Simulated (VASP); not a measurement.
# CuI (F-43m) in VASP: settings compared

The runs below take CuI through single point, relaxation of cell and atoms, with r2SCAN0, HSE06.

Program: VASP 6.6.1. These are calculated values, not measurements. Logs are shortened: lines on timing, memory, paths and dates and some standing lists are left out, and cuts for length are marked.

### 1 The cell of the first run

Symmetry: F-43m, No. 216, cubic system. Conventional cell: a = 6.024 Å, b = 6.024 Å, c = 6.024 Å, α = 90.00°, β = 90.00°, γ = 90.00°. Within 3.4 Å of Cu (site symmetry -43m) lie 4 I at 2.61 Å. Within 3.4 Å of I (site symmetry -43m) lie 4 Cu at 2.61 Å.

### 2 Single point, r2SCAN0

POSCAR reads:

```
CuI
1.0
    0.0000000000      3.0120427040      3.0120427040
    3.0120427040      0.0000000000      3.0120427040
    3.0120427040      3.0120427040      0.0000000000
Cu I
1 1
Direct
    0.2500000000      0.2500000000      0.2500000000
    0.0000000000      0.0000000000      0.0000000000
```

INCAR.step1 reads:

```
ALGO     = Normal         # electronic algorithm
EDIFF    = 1E-5           # SCF threshold, eV
ENCUT    = 520            # plane-wave cutoff, eV
GGA      = PE             # functional
ISIF     = 2              # what is computed and relaxed
ISMEAR   = 0              # smearing method
LASPH    = True           # aspherical terms in the spheres
LCHARG   = False          # write CHGCAR
LREAL    = False          # projectors in reciprocal space
LWAVE    = True           # write WAVECAR
NBANDS   = 16             # bands
NELM     = 100            # most SCF steps
PREC     = Accurate       # precision mode
SIGMA    = 0.01           # smearing width, eV
```

INCAR.step2 reads:

```
AEXX     = 0.25           # exact-exchange fraction
ALGO     = Normal         # electronic algorithm
EDIFF    = 1E-6           # SCF threshold, eV
ENCUT    = 520            # plane-wave cutoff, eV
ISIF     = 2              # what is computed and relaxed
ISMEAR   = 0              # smearing method
ISTART   = 1            
LASPH    = True           # aspherical terms in the spheres
LCHARG   = False          # write CHGCAR
LHFCALC  = True           # exact exchange
LMIXTAU  = True         
LREAL    = False          # projectors in reciprocal space
LWAVE    = False          # write WAVECAR
METAGGA  = R2SCAN         # meta-GGA
NBANDS   = 16             # bands
NELM     = 100            # most SCF steps
PREC     = Accurate       # precision mode
PRECFOCK = Normal       
SIGMA    = 0.01           # smearing width, eV
```

KPOINTS reads:

```
k-points
0
Gamma
  6 6 6
```

Potentials or basis: VASP PAW PBE potentials, release 64 (Cu, I).

Started as:

```console
cat potpaw_PBE.64/Cu/POTCAR potpaw_PBE.64/I/POTCAR > POTCAR
cp INCAR.step1 INCAR
mpirun -np 1 vasp_std > vasp.out
cp INCAR.step2 INCAR
mpirun -np 1 vasp_std > vasp.out
```

OUTCAR:

```text
AEXX = 0.25
   EDIFF = 1E-6
   ENCUT = 520
   ISIF = 2
   ISMEAR = 0
   ISTART = 1
   LASPH = True
   LHFCALC = True
   LREAL = False
   METAGGA = R2SCAN
   NELM = 100
   PREC = Accurate
   PRECFOCK = Normal

 ion  position               nearest neighbor table
   1  0.250  0.250  0.250-   2 2.61   2 2.61   2 2.61   2 2.61
   2  0.000  0.000  0.000-   1 2.61   1 2.61   1 2.61   1 2.61

  LATTYP: Found a face centered cubic cell.
 ALAT       =     6.0240854080

  Lattice vectors:

 A1 = (   0.0000000000,   3.0120427040,   3.0120427040)
 A2 = (   3.0120427040,   0.0000000000,   3.0120427040)
 A3 = (   3.0120427040,   3.0120427040,   0.0000000000)

Analysis of symmetry for initial positions (statically):
=====================================================================
 Subroutine PRICEL returns:
 Original cell was already a primitive cell.

 Routine SETGRP: Setting up the symmetry group for a
 face centered cubic supercell.

 Subroutine GETGRP returns: Found 24 space group operations
 (whereof 24 operations were pure point group operations)
 out of a pool of 48 trial point group operations.

The static configuration has the point symmetry T_d .

Analysis of symmetry for dynamics (positions and initial velocities):
=====================================================================
 Subroutine PRICEL returns:
 Original cell was already a primitive cell.

 Routine SETGRP: Setting up the symmetry group for a
 face centered cubic supercell.

 Subroutine GETGRP returns: Found 24 space group operations
 (whereof 24 operations were pure point group operations)
 out of a pool of 48 trial point group operations.

The dynamic configuration has the point symmetry T_d .

 Subroutine INISYM returns: Found 24 space group operations
 (whereof 24 operations are pure point group operations),
 and found     1 'primitive' translations

----------------------------------------------------------------------------------------

                                     Primitive cell

  volume of cell :      54.6529

  direct lattice vectors                    reciprocal lattice vectors
     0.000000000  3.012042704  3.012042704    -0.166000302  0.166000302  0.166000302
[... 81 lines left out ...]
   IBRION =     -1    ionic relax: 0-MD 1-quasi-New 2-CG
   NFREE  =      0    steps in history (QN), initial steepest desc. (CG)
   ISIF   =      2    stress and relaxation
   ISYM   =      3    0-nonsym 1-usesym 2-fastsym
   POTIM  = 0.5000    time-step for ionic-motion
   TEBEG  =    0.0;   TEEND  =   0.0 temperature during run
   PSTRESS=    0.0 pullay stress
   NELECT =      18.0000    total number of electrons
   NUPDOWN=      -1.0000    fix difference up-down
   EMIN   =  10.00;   EMAX   =-10.00  energy-range for DOS
   EFERMI =   0.00;   METHOD = LEGACY
   ISMEAR =     0;   SIGMA  =   0.01  broadening in eV -4-tet -1-fermi 0-gaus
   EFERMI_NEDOS =   21; number of points for ismear=-14 and -15
   IALGO  =     38    algorithm
   IMIX   =      1    mixing-type and parameters
     AMIX     =   0.40;   BMIX     =  1.00
     AMIX_MAG =   1.60;   BMIX_MAG =  1.00
  volume/ion in A,a.u.               =      27.33       184.41
  Fermi-wavevector in a.u.,A,eV,Ry     =   1.130562  2.136453 17.390577  1.278171
  Thomas-Fermi vector in A             =   2.267259
   LORBIT       =      0    0 simple, 1 ext, 2 COOP (PROOUT), +10 PAW based schemes
   METAGGA = R2SCAN    functional components
   LHFCALC =     T    Hartree Fock is set to
   PRECFOCK=normal    Normal, Fast or Accurate (Low or Medium for compatibility)
   ENCUT4O =  -1.0   cutoff for four orbital integrals eV
   NKREDX  =     1    reduce k-point grid by
   NKREDY  =     1    reduce k-point grid by
   NKREDZ  =     1    reduce k-point grid by
   AEXX    =    0.2500 exact exchange contribution
   HFSCREEN=    0.0000 screening length (either q_TF or 0.3 A-1)
   HFSCREENC=   0.0000 screening length for correlation (either q_TF or 0.3 A-1)
   ENCUTFOCK=  -1.0 apply spherical cutoff to Coloumb kernel
   IVDW    =     0    specifies the selected vdW correction
   LEPSILON=     F    determine dielectric tensor
   LRPA    =     F    only Hartree local field effects (RPA)
 non-spin polarized calculation
 Gauss-broadening in eV      SIGMA  =   0.01
  energy-cutoff  :      520.00
  volume of cell :       54.65
 maximum number of plane-waves:      1488
  NGX = 24; NGY = 24; NGZ = 24

 number of electron      18.0000017 magnetization

 Free energy of the ion-electron system (eV)
  ---------------------------------------------------
  ext. energy  EPLUGINS =         0.00000000
  ---------------------------------------------------
  free energy    TOTEN  =       -29.98404964 eV

  energy without entropy =      -29.98404964  energy(sigma->0) =      -29.98404964

 E-fermi :   3.2442     XC(G=0):  -7.4471

 val. band max:        3.1872153965   @ k =   0.0000   0.0000   0.0000
 cond. band min:       6.8022940869   @ k =   0.0000   0.0000   0.0000
 fundamental gap:      3.6150786903
 Fermi energy:         3.2442391046

 k-point     1 :       0.0000    0.0000    0.0000
  band No.  band energies     occupation
      1     -12.0434      2.00000
      2      -1.0189      2.00000
      3      -1.0189      2.00000
      4      -1.0189      2.00000
      5       0.5679      2.00000
      6       0.5679      2.00000
[... 281 lines left out ...]
      3      -1.3468      2.00000
      4      -0.8271      2.00000
      5       0.5233      2.00000
      6       0.6107      2.00000
[... 8 lines left out ...]
     15      17.6489      0.00000
     16      18.1469      0.00000

------------------------ aborting loop because EDIFF is reached ----------------------------------------

  FORCE on cell =-STRESS in cart. coord.  units (eV):
  Direction    XX          YY          ZZ          XY          YZ          ZX
  --------------------------------------------------------------------------------------
  -------------------------------------------------------------------------------------
  Total        0.1584895      0.1584895      0.1584895      0.0000000      0.0000000      0.0000000
  in kB        4.6461965      4.6461965      4.6461965      0.0000000      0.0000000      0.0000000
  external PRESSURE =       4.6461965 kB  Pullay stress =       0.0000000 kB

 VOLUME and BASIS-vectors are now :
 -----------------------------------------------------------------------------
  energy-cutoff  :      520.00
  volume of cell :       54.65
      direct lattice vectors                 reciprocal lattice vectors
     0.000000000  3.012042704  3.012042704    -0.166000302  0.166000302  0.166000302
     3.012042704  0.000000000  3.012042704     0.166000302 -0.166000302  0.166000302
     3.012042704  3.012042704  0.000000000     0.166000302  0.166000302 -0.166000302

 POSITION                                       TOTAL-FORCE (eV/Angst)
 -----------------------------------------------------------------------------------
      1.50602      1.50602      1.50602         0.000000      0.000000      0.000000
      0.00000      0.00000      0.00000        -0.000000     -0.000000     -0.000000
 -----------------------------------------------------------------------------------
    total drift:                               -0.000004     -0.000003     -0.000005

  FREE ENERGIE OF THE ION-ELECTRON SYSTEM (eV)
  ---------------------------------------------------
  free  energy   TOTEN  =       -29.9840496410 eV

  energy  without entropy=      -29.9840496410  energy(sigma->0) =      -29.98404964
```

OUTCAR.step1:

```text
EDIFF = 1E-5
   ENCUT = 520
   GGA = PE
   ISIF = 2
   ISMEAR = 0
[... 514 lines left out ...]
 -----------------------------------------------------------------------------------
      1.50602      1.50602      1.50602         0.000000      0.000000      0.000000
      0.00000      0.00000      0.00000        -0.000000     -0.000000     -0.000000
 -----------------------------------------------------------------------------------
    total drift:                                0.000000      0.000000      0.000000

  FREE ENERGIE OF THE ION-ELECTRON SYSTEM (eV)
  ---------------------------------------------------
  free  energy   TOTEN  =        -5.5544045338 eV

  energy  without entropy=       -5.5544045338  energy(sigma->0) =       -5.55440453
```

It took 30 min on 1 thread of Intel Xeon Platinum 8488C (Sapphire Rapids), shared host; peak memory 0.22 GiB.

What came out:

| Item | Value |
| --- | --- |
| Free energy | -29.9840 eV |
| Pressure | 0.5 GPa |
| Band gap on the k mesh | 3.62 eV |

Levels at points of the mesh, in eV from the valence-band top:
```tsv
k point	band 6	band 7	band 8	band 9	band 10	band 11	band 12	band 13
(0.00, 0.00, 0.00)	-2.62	0.00	0.00	0.00	3.62	7.28	7.28	7.28
(0.50, 0.00, 0.00)	-2.60	-2.54	-0.89	-0.89	4.58	7.77	7.77	9.74
(0.50, 0.50, 0.00)	-2.54	-2.40	-2.06	-2.06	4.68	5.16	12.16	12.87
```

Caveat: the PAW data sets were made with another functional, which shifts forces and pressure a little; spin-orbit coupling is left out, which moves the levels of the heavy elements.

### 3 Relaxation of cell and atoms, HSE06

POSCAR is that of step 2.

INCAR.step1 reads:

```
SYSTEM = CuI
PREC = Accurate ; ENCUT = 600
EDIFF = 1E-5 ; ISMEAR = -1
SIGMA = 0.02 ; LREAL = .FALSE.
LASPH = .TRUE. ; NELM = 100
ALGO = Normal ; LWAVE = .TRUE.
LCHARG = .FALSE. ; GGA = PE
NBANDS = 16
```

INCAR.step2 reads:

```
SYSTEM = CuI
PREC = Accurate ; ENCUT = 600
EDIFF = 1E-6 ; ISMEAR = -1
SIGMA = 0.02 ; LREAL = .FALSE.
LASPH = .TRUE. ; NELM = 100
ALGO = Normal ; ISIF = 3
LWAVE = .FALSE. ; LCHARG = .FALSE.
GGA = PE ; LHFCALC = .TRUE.
HFSCREEN = 0.2079 ; PRECFOCK = Normal
IBRION = 2 ; NSW = 80
EDIFFG = -0.005 ; ISTART = 1
```

KPOINTS reads:

```
Automatic mesh
0
G
  4 4 4
  0 0 0
```

Potentials or basis: VASP PAW PBE potentials, release 64 (Cu, I).

Started as:

```console
cat potpaw_PBE.64/Cu/POTCAR potpaw_PBE.64/I/POTCAR > POTCAR
cp INCAR.step1 INCAR
mpirun -np 1 vasp_std > vasp.out
cp INCAR.step2 INCAR
mpirun -np 1 vasp_std > vasp.out
```

It took 34 min on 1 thread of Intel Xeon Platinum 8259CL at 2.50GHz (Skylake/Cascade Lake), shared host; peak memory 0.33 GiB.

It converged, with:

```yaml
Free_energy: -6.4383 eV
Relaxed_volume: 28.33 Å³/atom
Relaxed_cell: a = 4.311 Å, b = 4.311 Å, c = 4.311 Å, α = 60.00°, β = 60.00°, γ = 60.00°
Space_group_after_relaxing_to_0.1_Å: F-43m (No. 216)
Energy_gained_by_relaxing: 5.0 meV/atom
Ionic_steps: 3
Pressure_after_relaxing: 0.0 GPa
Band_gap_on_the_k_mesh: 2.56 eV
```

The path:
```csv
step,energy change (eV),largest force (eV/Å),pressure (GPa),volume (Å³)
1,0.0000,0.0000,1.41,54.65
2,-0.0099,0.0000,0.08,56.57
3,-0.0100,0.0000,0.00,56.66
```

Final structure:
```
Cu I
1.0
     0.00000    3.04850    3.04850
     3.04850    0.00000    3.04850
     3.04850    3.04850    0.00000
Cu I
1 1
Cartesian
  1.5243 1.5243 1.5243
  0.0000 0.0000 0.0000
```

Levels at points of the mesh, in eV from the valence-band top:
```csv
k point,band 5,band 6,band 7,band 8,band 9,band 10,band 11,band 12,band 13
"(0.00, 0.00, 0.00)",-2.40,-2.40,0.00,0.00,0.00,2.56,6.33,6.33,6.33
"(0.50, 0.00, 0.00)",-2.38,-2.38,-2.33,-0.81,-0.81,3.59,6.83,6.83,8.80
"(0.50, 0.50, 0.00)",-2.40,-2.32,-2.21,-1.87,-1.87,3.94,4.29,10.75,11.48
```

Caveat: the k points lie up to 0.45 Å⁻¹ apart in the final cell; the PAW data sets were made with another functional, which shifts forces and pressure a little; spin-orbit coupling is left out, which moves the levels of the heavy elements.
